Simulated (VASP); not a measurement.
Here is a VASP 6.6.1 calculation.

POSCAR

```
BN
1.0
    0.0000000000      1.7406211898      1.7406211898
    1.7406211898      0.0000000000      1.7406211898
    1.7406211898      1.7406211898      0.0000000000
B N
1 1
Direct
    0.0000000000      0.0000000000      0.0000000000
    0.2500000000      0.2500000000      0.2500000000
```

File INCAR.step1:

```
  ALGO = Normal
  EDIFF = 1E-5
  ENCUT = 660
  GGA = PE
  GGA_COMPAT = False
  ISMEAR = 0
  LASPH = True
  LCHARG = False
  LREAL = False
  LWAVE = True
  NBANDS = 11
  NELM = 120
  PREC = Accurate
  SIGMA = 0.1
```

INCAR.step2

```
  ALGO = Normal
  EDIFF = 1E-6
  ENCUT = 660
  GGA_COMPAT = False
  ISIF = 2
  ISMEAR = 0
  ISTART = 1
  LASPH = True
  LCHARG = False
  LMIXTAU = True
  LREAL = False
  LWAVE = False
  METAGGA = R2SCAN
  NBANDS = 11
  NELM = 120
  PREC = Accurate
  SIGMA = 0.1
```

The input KPOINTS:

```
k-points
0
Gamma
  10 10 10
```

Potentials or basis: VASP PAW PBE potentials, release 64 (B, N).

Launch:

```sh
$ cat potpaw_PBE.64/B/POTCAR potpaw_PBE.64/N/POTCAR > POTCAR
$ cp INCAR.step1 INCAR
$ mpirun -np 1 vasp_std > vasp.out
$ cp INCAR.step2 INCAR
$ mpirun -np 1 vasp_std > vasp.out
```

Predict the pressure.

53.5 GPa.

Estimate the band gap on the k mesh.

5.11 eV (least direct gap 10.08 eV).

Caveat: the cell stands under pressure; the PAW data sets were made with another functional, which shifts forces and pressure a little. A k mesh can miss the band edges.

Run time: the r2SCAN single point behind this (2 atoms in its input) took 47 s of wall time on one MPI rank of Intel Xeon 8481C. The host was shared, so the time is rough.
